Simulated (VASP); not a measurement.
Input of a VASP 6.6.1 run:

Contents of INCAR:

```
SYSTEM = W
PREC     = Accurate       ! precision mode
ENCUT    = 520            ! plane-wave cutoff, eV
EDIFF    = 1E-6           ! SCF threshold, eV
ISMEAR   = -1             ! smearing method
SIGMA    = 0.08           ! smearing width, eV
LREAL    = .False.        ! projectors in reciprocal space
LASPH    = .True.         ! aspherical terms in the spheres
NELM     = 80             ! most SCF steps
ALGO     = Normal         ! electronic algorithm
ISIF     = 2              ! what is computed and relaxed
LWAVE    = .False.        ! write WAVECAR
LCHARG   = .True.         ! write CHGCAR
LDIPOL   = .True.       
IDIPOL   = 3            
DIPOL    = 0.5 0.5 0.500
GGA      = PE             ! functional
LELF     = .True.         ! ELF
LVHAR    = .True.       
LVACPOTAV= .True.       
NBANDS   = 58             ! bands
```

Contents of KPOINTS:

```
Automatic mesh
0
Gamma
  11 11 1
  0 0 0
```

POSCAR

```
W
1.0
    3.1834185694      0.0000000000      0.0000000000
    0.0000000000      3.1834185694      0.0000000000
    0.0000000000      0.0000000000     25.5503000000
W
7
Direct
    0.0000000000      0.0000000000      0.3131087363
    0.5000000000      0.5000000000      0.3754058242
    0.0000000000      0.0000000000      0.4377029121
    0.5000000000      0.5000000000      0.5000000000
    0.0000000000      0.0000000000      0.5622970879
    0.5000000000      0.5000000000      0.6245941758
    0.0000000000      0.0000000000      0.6868912637
```

Potentials or basis: VASP PAW PBE potentials, release 64 (W_sv).

The run is started by

```sh
$ cat potpaw_PBE.64/W_sv/POTCAR > POTCAR
$ mpirun -np 1 vasp_std > vasp.out
```

Question: Predict the largest force.

Answer: 1.730 eV/Å.

Question: Estimate the band gap on the k mesh.

Answer: Zero (bands 49 and 50 overlap by 1.93 eV).

Forces in eV/Å, atoms in the order of the input:
```
W    0.000  0.000  1.730
W    0.000  0.000 -1.661
W    0.000  0.000  0.025
W    0.000  0.000  0.000
W    0.000  0.000 -0.025
W    0.000  0.000  1.661
W    0.000  0.000 -1.730
```

Caveat: spin-orbit coupling is left out, which moves the levels of the heavy elements.

The PBE single point behind this (7 atoms in its input) took 12 min of wall time on one MPI rank of Intel Xeon Platinum 8259CL (Skylake/Cascade Lake). The host was shared with other jobs, which can slow a run.
